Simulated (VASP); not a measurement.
A run of VASP 6.6.1:

Contents of INCAR:

```
SYSTEM = Si16H5Cl
PREC     = Accurate       ! precision mode
ENCUT    = 520            ! plane-wave cutoff, eV
EDIFF    = 1E-7           ! SCF threshold, eV
ISMEAR   = 0              ! smearing method
SIGMA    = 0.02           ! smearing width, eV
LREAL    = Auto         
LASPH    = .True.         ! aspherical terms in the spheres
NELM     = 60             ! most SCF steps
ALGO     = Normal         ! electronic algorithm
ISIF     = 2              ! what is computed and relaxed
LWAVE    = .False.        ! write WAVECAR
LCHARG   = .False.        ! write CHGCAR
GGA      = PE             ! functional
NBANDS   = 55             ! bands
```

KPOINTS

```
regular mesh
0
Gamma
  2 2 1
  0 0 0
```

File POSCAR:

```
Si16H5Cl
1.0
    7.6791800000      0.0000000000      0.0000000000
    3.8395900000      6.6503650000      0.0000000000
    0.0000000000      0.0000000000     17.4187650000
H Si Cl
5 16 1
Direct
    0.1666666792      0.1666666416      0.0574094088
    0.6666666792      0.1666666416      0.0574094088
    0.1666666416      0.6666667168      0.0574094088
    0.6666666416      0.6666667168      0.0574094088
   -0.3593612052      0.3370321779      0.4389956464
    0.1666666792      0.1666666416      0.1435233784
    0.6666666792      0.1666666416      0.1435233784
    0.1666666416      0.6666667168      0.1435233784
    0.6666666416      0.6666667168      0.1435233784
   -0.1647156639      0.3335278590      0.1799981801
    0.3333849122      0.3320990652      0.1886574622
   -0.1664150482      0.8331801337      0.1886767518
    0.3285912996      0.8327741410      0.1957447615
   -0.1396243234      0.3317959240      0.3115416621
    0.3595987751      0.2988861514      0.3236329901
   -0.1799061901      0.8390906364      0.3259229917
    0.3681740313      0.8101657578      0.3402963413
    0.0184730357     -0.0119939282      0.3394319861
    0.5094589190     -0.0063125859      0.3967618255
    0.0220764301      0.4986136851      0.3630971541
    0.5430885686      0.4497837337      0.3656128893
   -0.0008060139      0.4880751658      0.4831391893
```

Potentials or basis: VASP PAW PBE potentials, release 64 (H, Si, Cl).

Command:

```console
$ cat potpaw_PBE.64/H/POTCAR potpaw_PBE.64/Si/POTCAR potpaw_PBE.64/Cl/POTCAR > POTCAR
$ mpirun -np 1 vasp_std > vasp.out
```

Hardware: 1 thread of Intel(R) Xeon(R) 6975P-C (Granite Rapids), with other jobs on the host.

**Question.** Estimate the wall time of this run.

**Answer.** Wall time 5.6 min on 1 thread of Intel(R) Xeon(R) 6975P-C (Granite Rapids), with other jobs on the host, peak memory 0.96 GiB. Counts: scf iterations 30, k points 4.
